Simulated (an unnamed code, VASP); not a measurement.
# BAs in VASP and in the unnamed code

The input POSCAR:

```
BAs
1.0
    0.0000000000      2.3918699019      2.3918699019
    2.2775385206      0.0000000000      2.3918699019
    2.2775385206      2.3918699019      0.0000000000
B As
1 1
Direct
    0.0000000000      0.0000000000      0.0000000000
    0.2500000000      0.2500000000      0.2500000000
```

INCAR.step1

```
SYSTEM = BAs
PREC = Accurate ; ENCUT = 520
EDIFF = 1E-5 ; ISMEAR = 0
SIGMA = 0.01 ; LREAL = .FALSE.
LASPH = .TRUE. ; NELM = 100
ALGO = Normal ; ISIF = 2
LWAVE = .TRUE. ; LCHARG = .FALSE.
GGA = PE ; NBANDS = 11
```

Contents of INCAR.step2:

```
SYSTEM = BAs
PREC = Accurate ; ENCUT = 520
EDIFF = 1E-6 ; ISMEAR = 0
SIGMA = 0.01 ; LREAL = .FALSE.
LASPH = .TRUE. ; NELM = 100
ALGO = Normal ; ISIF = 2
LWAVE = .FALSE. ; LCHARG = .FALSE.
GGA = PE ; LHFCALC = .TRUE.
HFSCREEN = 0.2079 ; PRECFOCK = Normal
ISTART = 1 ; NBANDS = 11
```

File KPOINTS:

```
Automatic mesh
0
G
  6 6 6
  0 0 0
```

Input for the unnamed code:

```yaml
crystal:
  lattice:
    - [0.0, 2.3918699019, 2.3918699019]
    - [2.2775385206, 0.0, 2.3918699019]
    - [2.2775385206, 2.3918699019, 0.0]
  atoms:
    - { symbol: B, position: [0.0, 0.0, 0.0] }
    - { symbol: As, position: [0.25, 0.25, 0.25] }
kpoints:
  mp_grid: { grid: [6, 6, 6] }
  band_path:
    path:
      - [0.0, 0.0, 0.0]
      - [-0.5, -0.5, 0.0]
      - [-0.375, -0.375, 0.25]
      - [-0.375, 0.0, 0.375]
      - [0.0, 0.0, 0.5]
      - [-0.5, -0.25, 0.25]
      - [0.0, 0.401042, 0.401042]
    npoints: 1
hamiltonian:
  xc: hse06
scf:
  occupations: { method: fixed }
  n_extra_bands: 4
output:
  forces: true
  stress: true
  eigenvalues: true
  write_density: true
  write_potential: true
  elf: true
  volumetric_format: npy
```

Change from the starting cell: uniaxial_x strain -4.8%.

Alike in both runs: task single point; functional HSE06; k mesh 6 × 6 × 6; no spin polarisation.

|  | VASP | unnamed code |
| --- | --- | --- |
| version | VASP 6.6.1 | unnamed code |
| potentials or method | VASP PAW PBE potentials, release 64 (B, As) | plane waves, PAW |
| plane-wave cutoff (eV) | 520 | 420 |
| occupations | gaussian, width 0.01 eV | fixed |
| valence electrons in the cell | 8 | 18 |

|  | VASP | unnamed code | unnamed code less VASP |
| --- | --- | --- | --- |
| gap on the k mesh at the Fermi level (eV) | 1.14 | 1.13 | -0.009 |
| pressure (GPa) | 6.5 | 6.5 | +0.06 |
| traceless stress, the component that is largest in VASP (GPa) | 6.98 | 6.98 | -0.003 |

VASP's potentials hold 8 valence electrons a cell and the unnamed code's 18, so a difference there can come from the potentials and not from the codes. The unnamed code's warnings: stress exchange threshold loose, stress scf threshold loose.

Run times:

- unnamed code: 32 s of wall time on 4 threads of an Intel Xeon Platinum 8259CL (Skylake/Cascade Lake), started by `dft run input.yaml --threads 4 --pin off --max-ram 4608MiB --backend cpu --events-out ev --progress --plain --runs-dir out`.

Each time is that of a single run on a host shared with other jobs, which can slow it. A time includes anything else that the run computed. The unnamed code was a development build.
